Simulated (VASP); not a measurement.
Runs of VASP 6.6.1 on GaP. The structure is that of space group F-43m (No. 216), or close to it. The cells are those of the table. 

```tsv
cell	gap on the mesh (eV)	pressure (GPa)	largest force (eV/Å)
a = 3.854, b = 3.854, c = 3.869 Å, angles 59.9, 59.9, 59.8°, 2 atoms	1.63	2.4	0.06
a = 3.854, b = 3.854, c = 3.859 Å, angles 60.0°, 2 atoms	1.64	2.4	0.02
a = 3.854, b = 3.854, c = 3.878 Å, angles 59.8, 59.8, 59.6°, 2 atoms	1.60	2.5	0.10
a = 3.854, b = 3.854, c = 3.883 Å, angles 59.8, 59.8, 59.5°, 2 atoms	(a)	2.5	0.12
a = 3.854, b = 3.854, c = 3.864 Å, angles 59.9, 59.9, 59.8°, 2 atoms	1.63	2.4	0.04
a = 3.854, b = 3.854, c = 3.816 Å, angles 60.3, 60.3, 60.7°, 2 atoms	1.56	2.5	0.16
a = 3.854, b = 3.854, c = 3.888 Å, angles 59.7, 59.7, 59.4°, 2 atoms	1.57	2.5	0.14
a = 3.854, b = 3.854, c = 3.835 Å, angles 60.2, 60.2, 60.3°, 2 atoms	(b)	2.4	0.08
```

Alike in all rows: task single point; level PBE; potentials or basis VASP PAW PBE potentials, release 64 (Ga_d, P); no spin polarisation; k mesh 8 × 8 × 8; cutoff (eV) 520; smearing gaussian 0.05 eV.

Problem. Estimate the missing entries.

Solution. (a) 1.59; (b) 1.61.

A k mesh can miss the band edges, and the runs leave out spin-orbit coupling on Ga.

Run times: 8 timed runs behind this (PBE single point; inputs of 2 atoms) took 39 to 49 s of wall time each (median 46 s), on one MPI rank of AMD EPYC 7R13 (Zen 3). Launch command: `mpirun -np 1 vasp_std > vasp.out`. The hosts were shared with other jobs.
